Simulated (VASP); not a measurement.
Runs of VASP 6.6.1 on Fe. The structure is that of space group Fd-3m (No. 227), or close to it. The cells are those of the table. 

| task | cell | k mesh | cutoff (eV) | gap on the mesh (eV) | pressure (GPa) |
| --- | --- | --- | --- | --- | --- |
| relaxation of cell and atoms | relaxed from a = 3.556 Å, angles 60.0°, 2 atoms | 11 × 11 × 11 | 600 | none | 0.0 |
| single point | a = 3.522 Å, angles 60.0°, 2 atoms | 12 × 12 × 12 | 520 | none | -6.0 |
| single point | a = 3.430 Å, angles 60.0°, 2 atoms | 12 × 12 × 12 | 520 | none | (a) |
| single point | a = 3.332 Å, angles 60.0°, 2 atoms | 12 × 12 × 12 | 520 | none | 21.4 |
| single point | a = 3.477 Å, angles 60.0°, 2 atoms | 18 × 18 × 18 | 520 | none | -1.2 |

Alike in all rows: level RPBE; potentials or basis VASP PAW PBE potentials, release 64 (Fe); no spin polarisation; smearing fermi-dirac 0.1 eV.

**Question.** Fill in the values left out.

**Answer.** (a) 4.8.

Caveats: the PAW data sets were made with another functional, which shifts forces and pressure a little; the run has no spin polarisation.

A gap of «none» marks levels without a gap at the run's occupations.

Wall times with 2 atoms in the input: RPBE single point (4 runs), 14 to 36 s each; RPBE cell relaxation, 25 s. They ran on one MPI rank of Intel Xeon 6975P-C (Granite Rapids). Launch command: `mpirun -np 1 vasp_std > vasp.out`. This isn't a like-for-like benchmark. The hosts were shared with other jobs, which can slow a run.
